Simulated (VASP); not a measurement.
# K (P6_3/mmc) in VASP: single point with r2SCAN

Aim: the single point of K with r2SCAN.

Program: VASP 6.6.1. These are calculated values, not measurements. Logs are shortened: lines on timing, memory, paths and dates and some standing lists are left out, and cuts for length are marked.

**1. The cell of the first run**

Symmetry: P6_3/mmc, No. 194, hexagonal system. Conventional cell: a = 4.248 Å, b = 4.248 Å, c = 6.990 Å, α = 90.00°, β = 90.00°, γ = 120.00°. K (site symmetry -6m2) has 12 K at 4.25 to 4.27 Å within 5.6 Å.

**2. Single point, r2SCAN**

POSCAR reads:

```
K
1.0
    4.2476970766      0.0000000000      0.0000000000
   -2.1238485383      3.6786135759      0.0000000000
    0.0000000000      0.0000000000      6.9903169326
K
2
Direct
    0.3333333333      0.6666666667      0.2500000000
    0.6666666667      0.3333333333      0.7500000000
```

INCAR.step1 reads:

```
  ALGO = Normal
  EDIFF = 1E-4
  ENCUT = 520
  GGA = PE
  ISMEAR = 0
  LASPH = T
  LCHARG = F
  LREAL = F
  LWAVE = T
  NBANDS = 16
  NELM = 80
  PREC = Accurate
  SIGMA = 0.1
```

INCAR.step2 reads:

```
  ALGO = Normal
  EDIFF = 1E-6
  ENCUT = 520
  ISIF = 2
  ISMEAR = 0
  ISTART = 1
  LASPH = T
  LCHARG = T
  LELF = T
  LMIXTAU = T
  LREAL = F
  LVHAR = T
  LWAVE = F
  METAGGA = R2SCAN
  NBANDS = 16
  NELM = 80
  PREC = Accurate
  SIGMA = 0.1
```

KPOINTS reads:

```
k-points
0
Gamma
  6 6 4
```

Potentials or basis: VASP PAW PBE potentials, release 64 (K_sv).

Command:

```
$ cat potpaw_PBE.64/K_sv/POTCAR > POTCAR
$ cp INCAR.step1 INCAR
$ mpirun -np 1 vasp_std > vasp.out
$ cp INCAR.step2 INCAR
$ mpirun -np 1 vasp_std > vasp.out
```

OUTCAR:

```text
EDIFF = 1E-6
   ENCUT = 520
   ISIF = 2
   ISMEAR = 0
   ISTART = 1
   LASPH = T
   LREAL = F
   METAGGA = R2SCAN
   NELM = 80
   PREC = Accurate

 ion  position               nearest neighbor table
   1  0.333  0.667  0.250-
   2  0.667  0.333  0.750-

  LATTYP: Found a hexagonal cell.
 ALAT       =     4.2476970766
 C/A-ratio  =     1.6456721858

  Lattice vectors:

 A1 = (   4.2476970766,   0.0000000000,   0.0000000000)
 A2 = (  -2.1238485383,   3.6786135759,   0.0000000000)
 A3 = (   0.0000000000,   0.0000000000,   6.9903169326)

Analysis of symmetry for initial positions (statically):
=====================================================================
 Subroutine PRICEL returns:
 Original cell was already a primitive cell.

 Routine SETGRP: Setting up the symmetry group for a
 hexagonal supercell.

 Subroutine GETGRP returns: Found 24 space group operations
 (whereof 12 operations were pure point group operations)
 out of a pool of 24 trial point group operations.

The static configuration has the point symmetry D_3d.
 The point group associated with its full space group is D_6h.

Analysis of symmetry for dynamics (positions and initial velocities):
=====================================================================
 Subroutine PRICEL returns:
 Original cell was already a primitive cell.

 Routine SETGRP: Setting up the symmetry group for a
 hexagonal supercell.

 Subroutine GETGRP returns: Found 24 space group operations
 (whereof 12 operations were pure point group operations)
 out of a pool of 24 trial point group operations.

The dynamic configuration has the point symmetry D_3d.
 The point group associated with its full space group is D_6h.

 Subroutine INISYM returns: Found 24 space group operations
 (whereof 12 operations are pure point group operations),
 and found     1 'primitive' translations

----------------------------------------------------------------------------------------

                                     Primitive cell

  volume of cell :     109.2281

  direct lattice vectors                    reciprocal lattice vectors
     4.247697077  0.000000000  0.000000000     0.235421684  0.135920773  0.000000000
    -2.123848538  3.678613576  0.000000000     0.000000000  0.271841546  0.000000000
     0.000000000  0.000000000  6.990316933     0.000000000  0.000000000  0.143055030

  length of vectors
     4.247697077  4.247697077  6.990316933     0.271841546  0.271841546  0.143055030

  position of ions in fractional coordinates (direct lattice)
     0.333333333  0.666666667  0.250000000
     0.666666667  0.333333333  0.750000000

  ion indices of the primitive-cell ions
   primitive index   ion index
                 1           1
                 2           2

----------------------------------------------------------------------------------------

 KPOINTS: k-points

Automatic generation of k-mesh.
 Grid dimensions read from file:
 generate k-points for:    6    6    4

 Generating k-lattice:

  Cartesian coordinates                     Fractional coordinates (reciprocal lattice)
     0.039236947  0.022653462  0.000000000     0.166666667  0.000000000  0.000000000
     0.000000000  0.045306924  0.000000000     0.000000000  0.166666667  0.000000000
     0.000000000  0.000000000  0.035763758     0.000000000  0.000000000  0.250000000

  Length of vectors
     0.045306924  0.045306924  0.035763758

  Shift w.r.t. Gamma in fractional coordinates (k-lattice)
     0.000000000  0.000000000  0.000000000

 Subroutine IBZKPT returns following result:
 ===========================================

 Found     21 irreducible k-points:

 Following reciprocal coordinates:
            Coordinates               Weight
  0.000000  0.000000  0.000000      1.000000
  0.166667  0.000000  0.000000      6.000000
  0.333333  0.000000  0.000000      6.000000
  0.500000  0.000000  0.000000      3.000000
  0.166667  0.166667  0.000000      6.000000
  0.333333  0.166667  0.000000     12.000000
[... 13 lines left out ...]
  0.333333  0.166667  0.500000     12.000000
  0.333333  0.333333  0.500000      2.000000
   k-points           NKPTS =     21   k-points in BZ     NKDIM =     21   number of bands    NBANDS=     16
   number of dos      NEDOS =    301   number of ions     NIONS =      2
   total plane-waves  NPLWV =  55296
   dimension x,y,z NGX =    32 NGY =   32 NGZ =   54
   dimension x,y,z NGXF=    64 NGYF=   64 NGZF=  108
   ions per type =               2
   NGX,Y,Z   is equivalent  to a cutoff of  12.52, 12.52, 12.84 a.u.
   NGXF,Y,Z  is equivalent  to a cutoff of  25.05, 25.05, 25.68 a.u.
 SYSTEM =  unknown system
   PREC   = accura    normal or accurate (medium, high low for compatibility)
   ISTART =      1    job   : 0-new  1-cont  2-samecut
   ICHARG =      0    charge: 1-file 2-atom 10-const
   ISPIN  =      1    spin polarized calculation?
   LNONCOLLINEAR =      F non collinear calculations
   LSORBIT =      F    spin-orbit coupling
   LASPH  =      T    aspherical Exc in radial PAW
   ENCUT  =  520.0 eV  38.22 Ry    6.18 a.u.   7.90  7.90 13.00*2*pi/ulx,y,z
   NELM   =     80;   NELMIN=  2; NELMDL=  0     # of ELM steps
   EDIFF  = 0.1E-05   stopping-criterion for ELM
   LREAL  =      F    real-space projection
   EDIFFG = 0.1E-04   stopping-criterion for IOM
   NSW    =      0    number of steps for IOM
   IBRION =     -1    ionic relax: 0-MD 1-quasi-New 2-CG
   NFREE  =      0    steps in history (QN), initial steepest desc. (CG)
   ISIF   =      2    stress and relaxation
   ISYM   =      2    0-nonsym 1-usesym 2-fastsym
   POTIM  = 0.5000    time-step for ionic-motion
   TEBEG  =    0.0;   TEEND  =   0.0 temperature during run
   PSTRESS=    0.0 pullay stress
   NELECT =      18.0000    total number of electrons
   NUPDOWN=      -1.0000    fix difference up-down
   EMIN   =  10.00;   EMAX   =-10.00  energy-range for DOS
   EFERMI =   0.00;   METHOD = LEGACY
   ISMEAR =     0;   SIGMA  =   0.10  broadening in eV -4-tet -1-fermi 0-gaus
   EFERMI_NEDOS =   21; number of points for ismear=-14 and -15
   IALGO  =     38    algorithm
   IMIX   =      4    mixing-type and parameters
     AMIX     =   0.40;   BMIX     =  1.00
     AMIX_MAG =   1.60;   BMIX_MAG =  1.00
  volume/ion in A,a.u.               =      54.61       368.55
  Fermi-wavevector in a.u.,A,eV,Ry     =   0.897541  1.696106 10.960571  0.805579
  Thomas-Fermi vector in A             =   2.020138
   LORBIT       =      0    0 simple, 1 ext, 2 COOP (PROOUT), +10 PAW based schemes
   METAGGA = R2SCAN    functional components
   LHFCALC =     F    Hartree Fock is set to
   AEXX    =    0.0000 exact exchange contribution
   IVDW    =     0    specifies the selected vdW correction
   LEPSILON=     F    determine dielectric tensor
   LRPA    =     F    only Hartree local field effects (RPA)
 non-spin polarized calculation
 Gauss-broadening in eV      SIGMA  =   0.10
  energy-cutoff  :      520.00
  volume of cell :      109.23
 maximum number of plane-waves:      2958
 NGX is ok and might be reduce to    32
   NGX = 15   NGY = 15   NGZ = 25

 number of electron      18.0000000 magnetization

 Free energy of the ion-electron system (eV)
  ---------------------------------------------------
  ext. energy  EPLUGINS =         0.00000000
  ---------------------------------------------------
  free energy    TOTEN  =       -11.79204703 eV

  energy without entropy =      -11.78929771  energy(sigma->0) =      -11.79067237

 E-fermi :   0.6960     XC(G=0):  -6.7290

 val. band max:        0.5783687957   @ k =   0.3333   0.1667   0.2500
 cond. band min:       0.8537894837   @ k =   0.1667   0.1667   0.2500
 fundamental gap:      0.2754206880
 Fermi energy:         0.6960051983

 k-point     1 :       0.0000    0.0000    0.0000
  band No.  band energies     occupation
      1     -32.8212      2.00000
      2     -32.8062      2.00000
      3     -15.6410      2.00000
      4     -15.4759      2.00000
      5     -15.4759      2.00000
      6     -15.4561      2.00000
[... 8 lines left out ...]
     15       5.9852      0.00000
     16       5.9852      0.00000

 k-point     2 :       0.1667    0.0000    0.0000
  band No.  band energies     occupation
      1     -32.8177      2.00000
      2     -32.8045      2.00000
      3     -15.6242      2.00000
      4     -15.5127      2.00000
      5     -15.4907      2.00000
      6     -15.4869      2.00000
[... 8 lines left out ...]
     15       5.7439      0.00000
     16       5.9958      0.00000

 k-point     3 :       0.3333    0.0000    0.0000
  band No.  band energies     occupation
      1     -32.8101      2.00000
      2     -32.8015      2.00000
      3     -15.5879      2.00000
      4     -15.5841      2.00000
      5     -15.5613      2.00000
      6     -15.5078      2.00000
[... 8 lines left out ...]
     15       5.5549      0.00000
     16       6.5445      0.00000

 k-point     4 :       0.5000    0.0000    0.0000
  band No.  band energies     occupation
      1     -32.8056      2.00000
      2     -32.8007      2.00000
      3     -15.6258      2.00000
      4     -15.5951      2.00000
      5     -15.5552      2.00000
      6     -15.5178      2.00000
[... 8 lines left out ...]
     15       5.3390      0.00000
     16       7.1651      0.00000
[... 267 lines left out ...]
 k-point    19 :       0.1667    0.1667    0.5000
  band No.  band energies     occupation
      1     -32.8071      2.00000
      2     -32.8071      2.00000
      3     -15.5826      2.00000
      4     -15.5826      2.00000
      5     -15.5074      2.00000
      6     -15.5074      2.00000
[... 8 lines left out ...]
     15       5.7282      0.00000
     16       5.7282      0.00000

 k-point    20 :       0.3333    0.1667    0.5000
  band No.  band energies     occupation
      1     -32.8031      2.00000
      2     -32.8031      2.00000
      3     -15.6160      2.00000
      4     -15.6160      2.00000
      5     -15.5281      2.00000
      6     -15.5281      2.00000
[... 8 lines left out ...]
     15       5.7325      0.00000
     16       5.7325      0.00000

 k-point    21 :       0.3333    0.3333    0.5000
  band No.  band energies     occupation
      1     -32.8018      2.00000
      2     -32.8018      2.00000
      3     -15.6009      2.00000
      4     -15.6009      2.00000
      5     -15.5651      2.00000
      6     -15.5651      2.00000
[... 8 lines left out ...]
     15       5.8739      0.00000
     16       5.8739      0.00000

------------------------ aborting loop because EDIFF is reached ----------------------------------------

  FORCE on cell =-STRESS in cart. coord.  units (eV):
  Direction    XX          YY          ZZ          XY          YZ          ZX
  --------------------------------------------------------------------------------------
  -------------------------------------------------------------------------------------
  Total        1.6022124      1.6022124      1.2531859      0.0000000     -0.0000000      0.0000000
  in kB       23.5015279     23.5015279     18.3819474      0.0000000     -0.0000000      0.0000000
  external PRESSURE =      21.7950011 kB  Pullay stress =       0.0000000 kB

 VOLUME and BASIS-vectors are now :
 -----------------------------------------------------------------------------
  energy-cutoff  :      520.00
  volume of cell :      109.23
      direct lattice vectors                 reciprocal lattice vectors
     4.247697077  0.000000000  0.000000000     0.235421684  0.135920773  0.000000000
    -2.123848538  3.678613576  0.000000000     0.000000000  0.271841546  0.000000000
     0.000000000  0.000000000  6.990316933     0.000000000  0.000000000  0.143055030

 POSITION                                       TOTAL-FORCE (eV/Angst)
 -----------------------------------------------------------------------------------
     -0.00000      2.45241      1.74758        -0.000000      0.000000      0.000000
      2.12385      1.22620      5.24274         0.000000     -0.000000     -0.000000
 -----------------------------------------------------------------------------------
    total drift:                               -0.000000      0.000000     -0.000000

  FREE ENERGIE OF THE ION-ELECTRON SYSTEM (eV)
  ---------------------------------------------------
  free  energy   TOTEN  =       -11.7920470302 eV

  energy  without entropy=      -11.7892977105  energy(sigma->0) =      -11.79067237
```

Run time: 1.9 min. Hardware: 1 thread of Intel Xeon 6975P-C, shared host; peak memory 0.24 GiB.

Results:

- Free energy: -11.7920 eV
- Pressure: 2.2 GPa
- Band gap on the k mesh: zero (band 9 reaches 1.96 eV, above the bottom of band 10 at -1.09 eV)

Stress tensor (GPa, compression positive):
```
2.35 0.00 0.00
0.00 2.35 0.00
0.00 0.00 1.84
```

Levels at points of the mesh, in eV from the Fermi level:
```
           k point  band 6  band 7  band 8  band 9  band 10  band 11  band 12  band 13
(0.00, 0.00, 0.00)  -16.15  -16.15  -16.15   -2.73     0.42     0.65     4.76     4.76
(0.50, 0.00, 0.00)  -16.21  -16.19  -16.17    0.25     0.30     1.60     2.10     2.82
(0.00, 0.00, 0.50)  -16.16  -16.16  -16.16   -1.79    -1.79     3.16     3.16     4.81
(0.50, 0.00, 0.50)  -16.20  -16.19  -16.19    0.64     0.64     1.17     1.17     3.43
```

Caveat: the PAW data sets were made with another functional, which shifts forces and pressure a little.
